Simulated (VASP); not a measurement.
# GeSb4Te7 (P-3m1) in VASP: notebook, part 3 of 3

VASP 6.6.1. The steps go on from the part before.

### Step 6. Single point, PBE (equal strain along all axes, cell held: +2.0 %, then relaxed in part)

File INCAR:

```
SYSTEM = GeSb4Te7
  PREC = Accurate
  ENCUT = 500
  EDIFF = 1E-6
  ISMEAR = 0
  SIGMA = 0.02
  LREAL = .False.
  LASPH = .True.
  NELM = 120
  ALGO = Normal
  ISIF = 2
  LWAVE = .False.
  LCHARG = .True.
  GGA = PE
  LELF = .True.
  LVHAR = .True.
  NBANDS = 50
  GGA_COMPAT = .False.
```

File KPOINTS:

```
regular mesh
0
Gamma
  12 12 2
  0 0 0
```

File POSCAR:

```
GeSb4Te7
1.0
    4.4068087556      0.0000000000      0.0000000000
   -2.2034043778      3.8164083320      0.0000000000
    0.0000000000      0.0000000000     25.0611495249
Ge Sb Te
1 4 7
Direct
    0.0000000000      0.0000000000      0.5000000000
    0.6666666667      0.3333333333      0.9212969938
    0.3333333333      0.6666666667      0.3533270135
    0.3333333333      0.6666666667      0.0787030062
    0.6666666667      0.3333333333      0.6466729865
    0.3333333333      0.6666666667      0.8546426232
    0.6666666667      0.3333333333      0.1453573768
    0.0000000000      0.0000000000      0.7130291485
    0.6666666667      0.3333333333      0.4330391081
    0.3333333333      0.6666666667      0.5669608919
    0.0000000000      0.0000000000      0.0000000000
    0.0000000000      0.0000000000      0.2869708515
```

Potentials or basis: VASP PAW PBE potentials, release 64 (Ge_d, Sb, Te).

Launch:

```sh
$ cat potpaw_PBE.64/Ge_d/POTCAR potpaw_PBE.64/Sb/POTCAR potpaw_PBE.64/Te/POTCAR > POTCAR
$ mpirun -np 1 vasp_std > vasp.out
```

OUTCAR:

```text
SYSTEM = GeSb4Te7
   PREC = Accurate
   ENCUT = 500
   EDIFF = 1E-6
   ISMEAR = 0
   LREAL = .False.
   LASPH = .True.
   NELM = 120
   ISIF = 2
   GGA = PE

 ion  position               nearest neighbor table
   1  0.000  0.000  0.500-   9 3.05  10 3.05   9 3.05  10 3.05   9 3.05  10 3.05
   2  0.667  0.333  0.921-   6 3.04   6 3.04   6 3.04  11 3.22  11 3.22  11 3.22
   3  0.333  0.667  0.353-  12 3.04  12 3.04  12 3.04   9 3.23   9 3.23   9 3.23
   4  0.333  0.667  0.079-   7 3.04   7 3.04   7 3.04  11 3.22  11 3.22  11 3.22
   5  0.667  0.333  0.647-   8 3.04   8 3.04   8 3.04  10 3.23  10 3.23  10 3.23
   6  0.333  0.667  0.855-   2 3.04   2 3.04   2 3.04
   7  0.667  0.333  0.145-   4 3.04   4 3.04   4 3.04
   8  0.000  0.000  0.713-   5 3.04   5 3.04   5 3.04
   9  0.667  0.333  0.433-   1 3.05   1 3.05   1 3.05   3 3.23   3 3.23   3 3.23
  10  0.333  0.667  0.567-   1 3.05   1 3.05   1 3.05   5 3.23   5 3.23   5 3.23
  11  0.000  0.000  0.000-   2 3.22   4 3.22   2 3.22   4 3.22   2 3.22   4 3.22
  12  0.000  0.000  0.287-   3 3.04   3 3.04   3 3.04

  LATTYP: Found a hexagonal cell.
 ALAT       =     4.4068087556
 C/A-ratio  =     5.6869156151

  Lattice vectors:
[... 1477 lines left out ...]

 [... further k-points ...]

------------------------ aborting loop because EDIFF is reached ----------------------------------------

  FORCE on cell =-STRESS in cart. coord.  units (eV):
  Direction    XX          YY          ZZ          XY          YZ          ZX
  --------------------------------------------------------------------------------------
  -------------------------------------------------------------------------------------
  Total       -4.0400288     -4.0400288     -0.9226425     -0.0000000      0.0000000      0.0000000
  in kB      -15.3573053    -15.3573053     -3.5072281     -0.0000000      0.0000000      0.0000000
  external PRESSURE =     -11.4072796 kB  Pullay stress =       0.0000000 kB

 VOLUME and BASIS-vectors are now :
 -----------------------------------------------------------------------------
  energy-cutoff  :      500.00
  volume of cell :      421.48
      direct lattice vectors                 reciprocal lattice vectors
     4.406808756  0.000000000  0.000000000     0.226921579  0.131013235  0.000000000
    -2.203404378  3.816408332  0.000000000     0.000000000  0.262026469  0.000000000
     0.000000000  0.000000000 25.061149525     0.000000000  0.000000000  0.039902399

 POSITION                                       TOTAL-FORCE (eV/Angst)
 -----------------------------------------------------------------------------------
      0.00000      0.00000     12.53057         0.000000      0.000000      0.000000
      2.20340      1.27214     23.08876         0.000000      0.000000      0.019606
     -0.00000      2.54427      8.85478        -0.000000      0.000000      0.018926
     -0.00000      2.54427      1.97239        -0.000000     -0.000000     -0.019606
      2.20340      1.27214     16.20637         0.000000     -0.000000     -0.018926
     -0.00000      2.54427     21.41833        -0.000000      0.000000     -0.011716
      2.20340      1.27214      3.64282         0.000000     -0.000000      0.011716
      0.00000      0.00000     17.86933         0.000000     -0.000000      0.009409
      2.20340      1.27214     10.85246        -0.000000      0.000000     -0.011043
     -0.00000      2.54427     14.20869         0.000000      0.000000      0.011043
      0.00000      0.00000      0.00000         0.000000      0.000000      0.000000
      0.00000      0.00000      7.19182         0.000000      0.000000     -0.009409
 -----------------------------------------------------------------------------------
    total drift:                                0.000000      0.000000      0.000000

  FREE ENERGIE OF THE ION-ELECTRON SYSTEM (eV)
  ---------------------------------------------------
  free  energy   TOTEN  =       -44.4441525553 eV

  energy  without entropy=      -44.4441525553  energy(sigma->0) =      -44.44415256
```

It took 32 min on 1 thread of Oxide Virtual Turin-like, shared host; peak memory 0.85 GiB.

What came out:

```
Free energy            : -44.4442 eV
Pressure               : -1.1 GPa
Largest force          : 0.020 eV/Å
Band gap on the k mesh : 0.42 eV (least direct gap 0.48 eV)
```

Forces on the atoms (eV/Å):
```
Ge   0.000  0.000  0.000
Sb   0.000  0.000  0.020
Sb   0.000  0.000  0.019
Sb   0.000  0.000 -0.020
Sb   0.000  0.000 -0.019
Te   0.000  0.000 -0.012
Te   0.000  0.000  0.012
Te   0.000  0.000  0.009
Te   0.000  0.000 -0.011
Te   0.000  0.000  0.011
Te   0.000  0.000  0.000
Te   0.000  0.000 -0.009
```

Levels at points of the mesh, in eV from the valence-band top:
```csv
k point,band 36,band 37,band 38,band 39,band 40,band 41
"(0.00, 0.00, 0.00)",-0.85,-0.22,-0.10,0.45,0.59,0.85
"(0.50, 0.00, 0.00)",-0.90,-0.76,-0.55,1.06,1.06,1.51
"(0.00, 0.00, 0.50)",-0.77,-0.26,-0.06,0.42,0.62,0.83
"(0.50, 0.00, 0.50)",-0.87,-0.68,-0.42,0.85,1.24,1.45
```

Caveat: the cell differs from its parent crystal (equal strain along all axes, cell held: +2.0 %, then relaxed in part); spin-orbit coupling is left out, which moves the levels of the heavy elements; this functional lacks dispersion, which binds layers or chains, so the pressure and a relaxed spacing across them are unreliable. A k mesh can miss the band edges.

### Step 7. Overview

```tsv
task	cell	cutoff (eV)	gap on the mesh (eV)	pressure (GPa)	largest force (eV/Å)
relaxation of shape and atoms at fixed volume	relaxed from a = 4.232, b = 4.232, c = 23.300 Å, angles 90.0, 90.0, 120.0°, 12 atoms, atomic positions A	500	none	3.1	0.01
single point	a = 4.234, b = 4.234, c = 25.258 Å, angles 90.0, 90.0, 120.0°, 12 atoms, atomic positions B	520	0.50	1.0	0.03
relaxation of shape and atoms at fixed volume	relaxed from a = 4.277, b = 4.277, c = 24.322 Å, angles 90.0, 90.0, 120.0°, 12 atoms, atomic positions C	500	0.20	0.6	-
relaxation of shape and atoms at fixed volume	relaxed from a = 4.363, b = 4.363, c = 24.813 Å, angles 90.0, 90.0, 120.0°, 12 atoms, atomic positions C	500	0.53	-0.3	0.01
single point	a = 4.407, b = 4.407, c = 25.061 Å, angles 90.0, 90.0, 120.0°, 12 atoms, atomic positions D	500	0.42	-1.1	0.02
```

Alike in all rows: level PBE; potentials or basis VASP PAW PBE potentials, release 64 (Ge_d, Sb, Te); no spin polarisation; k mesh 12 × 12 × 2; smearing gaussian 0.02 eV.

Caveats: spin-orbit coupling is left out, which moves the levels of the heavy elements; this functional lacks dispersion, which binds layers or chains, so the pressure and a relaxed spacing across them are unreliable (at least some runs).

Total energies depend on the potentials used, so only differences within one code and one set of settings carry meaning.
